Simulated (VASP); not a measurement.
A run of VASP 6.6.1 is set up as follows.

Contents of INCAR:

```
PREC = Accurate
ENCUT = 520
EDIFF = 1E-6
ISMEAR = 0
SIGMA = 0.15
LREAL = F
LASPH = T
NELM = 80
ALGO = Fast
ISIF = 2
LWAVE = F
LCHARG = T
GGA = PE
LELF = T
LVHAR = T
NBANDS = 20
```

Contents of KPOINTS:

```
Automatic mesh
0
Gamma
  18 18 10
```

The input POSCAR:

```
Ta2N
1.0
    3.1011400595      0.0000000000      0.0000000000
   -1.5505700297      2.6856660722      0.0000000000
    0.0000000000      0.0000000000      4.8818900388
Ta N
2 1
Direct
    0.6666666667      0.3333333333      0.7445482644
    0.3333333333      0.6666666667      0.2547381992
    0.0000000000      0.0000000000      0.0092177414
```

Potentials or basis: VASP PAW PBE potentials, release 64 (Ta_pv, N).

The run is started by

```console
$ cat potpaw_PBE.64/Ta_pv/POTCAR potpaw_PBE.64/N/POTCAR > POTCAR
$ mpirun -np 1 vasp_std > vasp.out
```

Question: Estimate the largest force.

Answer: 0.699 eV/Å.

Question: Predict the band gap on the k mesh.

Answer: Zero (an odd number of electrons rules out a gap without spin polarisation).

Question: What does it give for the pressure?

Answer: 0.6 GPa.

Stress tensor (GPa, compression positive):
```
0.72 0.00 0.00
0.00 0.72 0.00
0.00 0.00 0.47
```

Caveat: the cell differs from its parent crystal (atoms displaced along a vibrational mode); spin-orbit coupling is left out, which moves the levels of the heavy elements.

Timing: the PBE single point behind this (3 atoms in its input) took 6.8 min of wall time on one MPI rank of virtual AMD Turin. The host was shared with other jobs, which can slow a run.
